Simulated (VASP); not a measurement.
Write the native input for VASP 6.6.1 that does the following.

| Property | Result |
| --- | --- |
| Task | single point |
| Functional | PBE |
| Potentials or basis | VASP PAW PBE potentials, release 64 (Hf_pv, Cl) |
| Cutoff | 500 eV |
| k mesh | 3 × 3 × 3 |
| Occupations | gaussian, width 0.2 eV |
| Spin | no spin polarisation |
| Dipole correction | no |
| Further INCAR settings | ALGO = Normal; EDIFF = 1e-06; NBANDS = 35 |

The structure of HfCl6 lies in POSCAR:

```
HfCl6
1.0
    3.5784888161      2.0660414813      5.4602657495
   -3.5784888161      2.0660414813      5.4602657495
    0.0000000000     -4.1320829626      5.4602657495
Hf Cl
1 6
Direct
    0.0000000000      0.0000000000      0.0000000000
    0.8399382181      0.3974587443      0.0093673366
    0.1600617819      0.6025412557      0.9906326634
    0.3974587443      0.0093673366      0.8399382181
    0.0093673366      0.8399382181      0.3974587443
    0.6025412557      0.9906326634      0.1600617819
    0.9906326634      0.1600617819      0.6025412557
```

The cell was generated, and may not be a known phase.

These files were run (other wordings do the same):

INCAR

```
SYSTEM = HfCl6
ALGO     = Normal         ! electronic algorithm
EDIFF    = 1E-6           ! SCF threshold, eV
ENCUT    = 500            ! plane-wave cutoff, eV
GGA      = PE             ! functional
GGA_COMPAT= .False.      
ISIF     = 2              ! what is computed and relaxed
ISMEAR   = 0              ! smearing method
LASPH    = .True.         ! aspherical terms in the spheres
LCHARG   = .True.         ! write CHGCAR
LELF     = .True.         ! ELF
LREAL    = .False.        ! projectors in reciprocal space
LVHAR    = .True.       
LWAVE    = .False.        ! write WAVECAR
NBANDS   = 35             ! bands
NELM     = 120            ! most SCF steps
PREC     = Accurate       ! precision mode
SIGMA    = 0.2            ! smearing width, eV
```

KPOINTS

```
k-points
0
Gamma
  3 3 3
  0 0 0
```

Potentials or basis: VASP PAW PBE potentials, release 64 (Hf_pv, Cl).

Launch:

```sh
$ cat potpaw_PBE.64/Hf_pv/POTCAR potpaw_PBE.64/Cl/POTCAR > POTCAR
$ mpirun -np 1 vasp_std > vasp.out
```

Results of the run:

The pressure is -0.2 GPa. The largest force is 0.056 eV/Å and the band gap on the k mesh is zero (bands 26 and 27 overlap by 0.01 eV).

Caveat: the k points lie up to 0.36 Å⁻¹ apart; spin-orbit coupling is left out, which moves the levels of the heavy elements.

It took 65 s on 1 thread of Intel Xeon 8481C, with other jobs on the host, peak memory 0.35 GiB.
